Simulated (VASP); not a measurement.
Set up this calculation in VASP 6.6.1, as the native input.

```yaml
Task: single point
Functional: PBEsol
Potentials_or_basis: VASP PAW PBE potentials, release 64 (Si, O)
Cutoff: 600 eV
k_mesh: 6 × 4 × 6
Occupations: gaussian, width 0.02 eV
Spin: no spin polarisation
Dipole_correction: no
Further_INCAR_settings: ALGO = Normal; EDIFF = 1e-06; NBANDS = 44
```

The structure of SiO2 lies in POSCAR:

```
SiO2
1.0
    5.0913586519      0.0000000000     -0.0005240428
    0.0000000000      8.4901685558      0.0000000000
   -2.5450832122      0.0000000000      4.3981518538
Si O
4 8
Direct
    0.6164030158      0.9384936922      0.3312077365
    0.3835969842      0.4384936922      0.6687922635
    0.2852561807      0.0640063717      0.6689037223
    0.7147438193      0.5640063717      0.3310962777
    0.9320207295      0.0287086860      0.4274539938
    0.0679792705      0.5287086860      0.5725460062
    0.3596538829      0.0012796728      0.0000788767
    0.4953637557      0.4737628427      0.4273061169
    0.3399997035      0.2512497347      0.6799688406
    0.6403461171      0.5012796728      0.9999211233
    0.5046362443      0.9737628427      0.5726938831
    0.6600002965      0.7512497347      0.3200311594
```

These files were run (other wordings do the same):

INCAR

```
SYSTEM = SiO2
  PREC = Accurate
  ENCUT = 600
  EDIFF = 1E-6
  ISMEAR = 0
  SIGMA = 0.02
  LREAL = .False.
  LASPH = .True.
  NELM = 120
  ALGO = Normal
  ISIF = 2
  LWAVE = .False.
  LCHARG = .False.
  GGA = PS
  NBANDS = 44
  GGA_COMPAT = .False.
```

KPOINTS

```
Automatic mesh
0
Gamma
  6 4 6
  0 0 0
```

Potentials or basis: VASP PAW PBE potentials, release 64 (Si, O).

Launch:

```bash
$ cat potpaw_PBE.64/Si/POTCAR potpaw_PBE.64/O/POTCAR > POTCAR
$ mpirun -np 1 vasp_std > vasp.out
```

It gave:

```
Pressure               : -0.2 GPa
Largest force          : 0.018 eV/Å
Band gap on the k mesh : 5.52 eV (least direct gap 5.58 eV)
```

Caveat: the PAW data sets were made with another functional, which shifts forces and pressure a little.

Wall time 22 min on 1 thread of Intel Xeon 8259CL, on a shared host, peak memory 0.62 GiB.
